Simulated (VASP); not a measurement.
**CdO (Monteponite): single point with PBEsol**

The system is CdO (Monteponite).

```
Cd O
1.0
     0.00000    2.34950    2.34950
     2.34950    0.00000    2.34950
     2.34950    2.34950    0.00000
Cd O
1 1
Direct
  0.00000 0.00000 0.00000
  0.52000 0.50000 0.50000
```

```json
{
  "Program": "VASP 6.6.1",
  "Task": "single point",
  "Functional": "PBEsol",
  "Potentials or basis": "VASP PAW PBE potentials, release 64 (Cd, O)",
  "Cutoff": "600 eV",
  "k mesh": "5 × 5 × 5",
  "Occupations": "fermi-dirac, width 0.05 eV",
  "Spin": "no spin polarisation"
}
```

| Property | Result |
| --- | --- |
| Pressure | 1.0 GPa |
| Largest force | 0.241 eV/Å |
| Band gap on the k mesh | zero (band 9 reaches 1.76 eV, above the bottom of band 10 at 1.35 eV) |

Forces on the atoms (eV/Å):
```
Cd   0.000  0.171  0.171
O    0.000 -0.171 -0.171
```

Stress tensor (GPa, compression positive):
```
 0.64  0.00  0.00
 0.00  1.12 -0.11
 0.00 -0.11  1.12
```

Levels at points of the mesh, in eV from the Fermi level:
```csv
k point,band 5,band 6,band 7,band 8,band 9,band 10,band 11,band 12,band 13,band 14
"(0.00, 0.00, 0.00)",-6.41,-6.39,-1.39,-1.38,-1.38,-0.56,14.73,16.79,16.80,16.85
```

Wall time 32 s on 1 thread of Intel Xeon 8259CL, with other jobs on the host, peak memory 0.16 GiB.

Caveat: the k points lie up to 0.46 Å⁻¹ apart; the PAW data sets were made with another functional, which shifts forces and pressure a little.
